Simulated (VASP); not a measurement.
A run of VASP 6.6.1 is set up as follows.

Contents of INCAR:

```
SYSTEM = PtSe
ALGO     = Normal         ! electronic algorithm
EDIFF    = 1E-6           ! SCF threshold, eV
ENCUT    = 500            ! plane-wave cutoff, eV
GGA_COMPAT= .FALSE.      
ISIF     = 2              ! what is computed and relaxed
ISMEAR   = 0              ! smearing method
ISPIN    = 2              ! spin polarisation
LASPH    = .TRUE.         ! aspherical terms in the spheres
LCHARG   = .TRUE.         ! write CHGCAR
LDAU     = .TRUE.         ! DFT+U
LDAUJ    = 0 0          
LDAUL    = 2 -1           ! shell
LDAUPRINT= 1            
LDAUTYPE = 2            
LDAUU    = 2 0            ! U, eV
LELF     = .TRUE.         ! ELF
LMAXMIX  = 4              ! l up to which the mixer works
LORBIT   = 11             ! projections on sites
LREAL    = .FALSE.        ! projectors in reciprocal space
LVHAR    = .TRUE.       
LWAVE    = .FALSE.        ! write WAVECAR
MAGMOM   = 0 0 0 0        ! initial moments
NBANDS   = 28             ! bands
NELM     = 200            ! most SCF steps
PREC     = Accurate       ! precision mode
SIGMA    = 0.05           ! smearing width, eV
```

Contents of KPOINTS:

```
k-points
0
G
  6 6 6
  0 0 0
```

File POSCAR:

```
PtSe
1.0
    0.0000000000      2.7984111300      2.7984111300
    5.5968222600      2.7984111300      2.7984111300
    5.5968222600      5.5968222600      0.0000000000
Pt Se
2 2
Direct
    0.5000000000      0.5000000000      0.0000000000
    0.5000000000      0.5000000000      0.5000000000
    0.0000000000      0.0000000000      0.0000000000
    0.0000000000      0.0000000000      0.5000000000
```

Potentials or basis: VASP PAW LDA potentials, release 64 (Pt, Se).

Launch:

```bash
$ cat potpaw_LDA.64/Pt/POTCAR potpaw_LDA.64/Se/POTCAR > POTCAR
$ mpirun -np 1 vasp_std > vasp.out
```

Task: Predict the band gap on the k mesh.

Result: Zero (filled and empty bands overlap).

Task: What does it give for the pressure?

Result: -21.6 GPa.

Task: Estimate the net moment.

Result: 0.00 μB per cell.

Stress tensor (GPa, compression positive):
```
-21.50   0.00   0.00
  0.00 -21.67   0.00
  0.00   0.00 -21.67
```

Caveat: the cell stands under tension; spin-orbit coupling is left out, which moves the levels of the heavy elements.

Timing: the LDA+U single point behind this (4 atoms in its input) took 5.5 min (wall time) on one MPI rank of virtual AMD Turin. The host was shared with other jobs.
